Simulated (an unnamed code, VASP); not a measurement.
# SnS2 in VASP and in the unnamed code

INCAR

```
SYSTEM = SnS2
PREC = Accurate ; ENCUT = 500
EDIFF = 1E-6 ; ISMEAR = 0
SIGMA = 0.05 ; LREAL = .False.
LASPH = .True. ; NELM = 120
ALGO = Normal ; ISIF = 2
LWAVE = .False. ; LCHARG = .True.
GGA = PE ; LELF = .True.
LVHAR = .True. ; NBANDS = 20
GGA_COMPAT = .False.
```

The input KPOINTS:

```
Automatic mesh
0
Gamma
  4 4 2
  0 0 0
```

The input POSCAR:

```
SnS2
1.0
    3.6235996058      0.0000000000      0.0000000000
   -1.8117998029      3.1381293118      0.0000000000
    0.0000000000      0.0000000000      5.4175484982
Sn S
1 2
Direct
    0.0000000000      0.0000000000      0.0000000000
    0.3333333333      0.6666666667      0.2720014038
    0.6666666667      0.3333333333      0.7279985962
```

Input for the unnamed code:

```yaml
crystal:
  lattice:
    - [3.6235996058, 0.0, 0.0]
    - [-1.8117998029, 3.1381293118, 0.0]
    - [0.0, 0.0, 5.4175484982]
  atoms:
    - { symbol: Sn, position: [0.0, 0.0, 0.0] }
    - { symbol: S, position: [0.3333333333, 0.6666666667, 0.2720014038] }
    - { symbol: S, position: [0.6666666667, 0.3333333333, 0.7279985962] }
basis:
  ecutwfc: 420
  ecutrho_ratio: 4
kpoints:
  mp_grid: { grid: [4, 4, 2] }
hamiltonian:
  xc: pbe
scf:
  occupations: { method: gaussian, width: 0.05 }
output:
  forces: true
  stress: true
  eigenvalues: true
  populations: true
  write_density: true
  write_potential: true
  elf: true
  volumetric_format: npy
```

Alike in both runs: task single point; functional PBE; k mesh 4 × 4 × 2; occupations gaussian, width 0.05 eV; no spin polarisation.

|  | VASP | unnamed code |
| --- | --- | --- |
| version | VASP 6.6.1 | unnamed code |
| potentials or method | VASP PAW PBE potentials, release 64 (Sn_d, S) | scalar-relativistic, plane waves, PAW |
| plane-wave cutoff (eV) | 500 | 420 |
| valence electrons in the cell | 26 | 26 |

```tsv
	VASP	unnamed code	unnamed code less VASP
gap on the k mesh at the Fermi level (eV)	1.29	1.28	-0.016
least direct gap on the mesh (eV)	1.55	1.51	-0.041
pressure (GPa)	7.1	7.3	+0.15
traceless stress, the component that is largest in VASP (GPa)	-0.64	-0.68	-0.033
rms of the force components (eV/Å)	0.035	0.030	-0.0046
```

Atom by atom the forces differ by 0.005 eV/Å (rms over components). With one functional, cell and mesh, what is left measures potentials, basis and numerics.

The k mesh is coarse, so the values compare programs but aren't converged.

Time and hardware:

- unnamed code: 0.49 s of wall time on 4 threads of an Arm Neoverse V1, started by `dft run input.yaml --threads 4 --pin off --max-ram 8192MiB --backend cpu --events-out ev --progress --plain --runs-dir out`.

Each time is that of a single run on a host shared with other jobs, which can slow it. A run may also have computed things that aren't shown. The unnamed code was a development build.
